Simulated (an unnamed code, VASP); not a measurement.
## One calculation of AlB3P4, two programs

```
Al B P
1.0
     6.16830    0.00000    0.00000
    -3.08415    5.34190    0.00000
     0.00000    0.00000    4.75296
Al B P
1 3 4
Direct
  0.33333 0.66667 0.50000
  0.83333 0.16667 0.50000
  0.83333 0.66667 0.50000
  0.33333 0.16667 0.50000
  0.00000 0.00000 0.00000
  0.00000 0.00000 0.50000
  0.66667 0.33333 0.00000
  0.66667 0.33333 0.50000
```

Alike in both runs: functional PBE; k mesh 4 × 4 × 3; occupations gaussian, width 0.2 eV; no spin polarisation.

The unnamed code relaxed the structure, and its values are those at the end. VASP's run is a single point on that final structure, the one shown.

|  | VASP | unnamed code |
| --- | --- | --- |
| version | VASP 6.6.1 | unnamed code |
| potentials or method | VASP PAW PBE potentials, release 64 (Al, B, P) | scalar-relativistic, plane waves, PAW |
| plane-wave cutoff (eV) | 500 | 420 |
| valence electrons in the cell | 32 | 32 |

The unnamed code gave:

* gap on the k mesh at the Fermi level (eV): none
* pressure (GPa): 0.0

**Question.** Which values does VASP return?

**Answer.** gap on the k mesh at the Fermi level (eV): none; pressure (GPa): -0.2.

A gap of «none» marks a metal or a gap that the smearing closes.

The k mesh is coarse, so the values compare programs but aren't converged.

How long it took:

- unnamed code: 26 s of wall time on 1 thread of an Arm Neoverse V2, started by `dft run input.yaml --threads 1 --pin off --max-ram 2560MiB --backend cpu --events-out ev --progress --plain --runs-dir out`.

Each time is that of a single run on a host shared with other jobs, which can slow it. The unnamed code's time covers its whole relaxation, of 9 steps. The unnamed code was a development build. These times show the scale of the cost.
